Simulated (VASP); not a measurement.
Write the native input for VASP 6.6.1 that does the following.

| Property | Result |
| --- | --- |
| Task | relaxation of volume and atoms at fixed shape |
| Functional | LDA |
| Potentials or basis | VASP PAW LDA potentials, release 64 (Ag) |
| Cutoff | 500 eV |
| k mesh | 11 × 11 × 11 |
| Occupations | methfessel-paxton, width 0.05 eV |
| Spin | no spin polarisation |
| Dipole correction | no |
| Further INCAR settings | ALGO = Normal; EDIFF = 1e-07; IBRION = 2; EDIFFG = -0.03; NSW = 80; ISIF = 8 |

The structure of Ag lies in POSCAR:

```
Ag
1.0
    2.8888850000      0.0000000000      0.0000000000
    1.4444425000      2.5018477986      0.0000000000
    1.4444425000      0.8339492662      2.3587647252
Ag
1
Direct
    0.0000000000      0.0000000000      0.0000000000
```

One way to write it, as run:

INCAR

```
PREC = Accurate
ENCUT = 500
EDIFF = 1E-7
ISMEAR = 1
SIGMA = 0.05
LREAL = False
LASPH = True
NELM = 120
ALGO = Normal
ISIF = 8
LWAVE = False
LCHARG = False
IBRION = 2
NSW = 80
EDIFFG = -0.03
GGA_COMPAT = False
NELMIN = 4
```

KPOINTS

```
Automatic mesh
0
Gamma
  11 11 11
```

Potentials or basis: VASP PAW LDA potentials, release 64 (Ag).

Launch:

```sh
$ cat potpaw_LDA.64/Ag/POTCAR > POTCAR
$ mpirun -np 1 vasp_std > vasp.out
```

It gave:

- Relaxed volume: 15.99 Å³/atom
- Relaxed cell: a = 2.828 Å, b = 2.828 Å, c = 2.828 Å, α = 60.00°, β = 60.00°, γ = 60.00°
- Space group after relaxing (to 0.1 Å): Fm-3m (No. 225)
- Energy gained by relaxing: 27.0 meV/atom
- Ionic steps: 3
- Pressure after relaxing: -0.1 GPa
- Band gap on the k mesh: zero (an odd number of electrons rules out a gap without spin polarisation)

It took 15 s on 1 thread of Intel(R) Xeon(R) Processor (Emerald Rapids), with other jobs on the host, peak memory 0.14 GiB.
